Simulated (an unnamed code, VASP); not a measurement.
# One calculation of CsMgBiO3, two programs

```
Cs Mg Bi O
1.0
     3.20701    1.85157    3.89387
    -3.20701    1.85157    3.89387
     0.00000   -3.70314    3.89387
Cs Mg Bi O
1 1 1 3
Cartesian
  0.0000 0.0000 10.5767
  0.0000 0.0000 3.6088
  0.0000 0.0000 6.6399
  -1.5647 0.9034 7.6594
  0.0000 -1.8067 7.6594
  1.5647 0.9034 7.6594
```

Alike in both runs: functional PBE; dispersion D4; k mesh 4 × 4 × 4; occupations fermi-dirac, width 0.01 eV; no spin polarisation.

The unnamed code relaxed the structure, and its values are those at the end. VASP's run is a single point on that final structure, the one shown.

|  | VASP | unnamed code |
| --- | --- | --- |
| version | VASP 6.6.1 | unnamed code |
| potentials or method | VASP PAW PBE potentials, release 64 (Cs_sv, Mg_sv, Bi_d, O), cutoff 840 eV | plane waves, PAW |
| valence electrons in the cell | 52 | 52 |

VASP gave:

* pressure (GPa): 0.1
* rms of the force components (eV/Å): 0.021

Q: Estimate the unnamed code's values.

A: Pressure (GPa): 0.0; rms of the force components (eV/Å): 0.001.

Neither program's run includes spin-orbit coupling.
